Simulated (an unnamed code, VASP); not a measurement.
One calculation of CuO, two programs

Contents of INCAR:

```
AGGAC = 1.0 ; AGGAX = 1.0
ALDAC = 0.0 ; ALDAX = 1.0
ALGO = Normal ; EDIFF = 1E-6
ENCUT = 600 ; GGA = B5
GGA_COMPAT = F ; ISIF = 2
ISMEAR = 0 ; ISPIN = 2
LASPH = T ; LCHARG = F
LMAXMIX = 4 ; LORBIT = 11
LREAL = F ; LWAVE = F
MAGMOM = 0.46 0.25 ; NBANDS = 20
NELM = 200 ; PREC = Accurate
SIGMA = 0.1
```

File KPOINTS:

```
k-points
0
Gamma
  2 2 2
```

The input POSCAR:

```
CuO
1.0
    0.0031107188      2.0753459599      2.0732878223
    2.1011749102     -0.0258712304      2.1022697714
    2.0948161967      2.0979691956     -0.0195125169
Cu O
1 1
Direct
    0.0000000000      0.0000000000      0.0000000000
    0.5000000000      0.5000000000      0.5000000000
```

Input for the unnamed code:

```yaml
crystal:
  lattice:
    - [0.0031107188, 2.0753459599, 2.0732878223]
    - [2.1011749102, -0.0258712304, 2.1022697714]
    - [2.0948161967, 2.0979691956, -0.0195125169]
  atoms:
    - { symbol: Cu, position: [0.0, 0.0, 0.0], spin: 0.46 }
    - { symbol: O, position: [0.5, 0.5, 0.5], spin: 0.25 }
basis:
  ecutwfc: 420
  precision: f64
kpoints:
  mp_grid: { grid: [2, 2, 2] }
hamiltonian:
  xc: blyp
scf:
  occupations: { method: gaussian, width: 0.1 }
  lower_state_search: "off"
  mixing:
    algorithm: anderson
    ndim: 2
    preconditioner: local_kerker
    globalisation: backtrack
  initial_density: { chi_scale: 0, normalization: atom }
  max_iter: 67
output:
  forces: true
  stress: true
  eigenvalues: true
  populations: true
magnetization:
  spin_polarized: true
```

Alike in both runs: task single point; functional BLYP; k mesh 2 × 2 × 2; occupations gaussian, width 0.1 eV; collinear spin.

|  | VASP | unnamed code |
| --- | --- | --- |
| version | VASP 6.6.1 | unnamed code |
| potentials or method | VASP PAW PBE potentials, release 64 (Cu, O) | scalar-relativistic, plane waves, PAW |
| plane-wave cutoff (eV) | 600 | 420 |
| valence electrons in the cell | 17 | 25 |

The unnamed code gave:

```
pressure (GPa)                                                : 17.2
traceless stress, the component that is largest in VASP (GPa) : 2.00
net moment per atom (μB)                                      : 0.50
size of the moment on the site where the two differ most (μB) : 0.56
```

Question: Which values does VASP return?

Answer: Pressure (GPa): 17.5; traceless stress, the component that is largest in VASP (GPa): 1.97; net moment per atom (μB): 0.50; size of the moment on the site where the two differ most (μB): 0.53.

VASP's potentials were made for PBE, not for BLYP. Site moments also hang on the region over which each program counts them. VASP's potentials hold 17 valence electrons a cell and the unnamed code's 25, so a difference there can come from the potentials and not from the codes. The unnamed code's warnings: stability check not made.

The k mesh is coarse, so the values compare programs but aren't converged.

Run times:

- unnamed code: 4.1 s of wall time on 1 thread (processor not recorded), started by `dft run input.yaml --threads 1 --pin off --max-ram 1331MiB --backend cpu --events-out ev --progress --plain --runs-dir out`.

Each time is that of a single run on a host shared with other jobs, which can slow it. A run may also have computed things that aren't shown. The unnamed code was a development build.
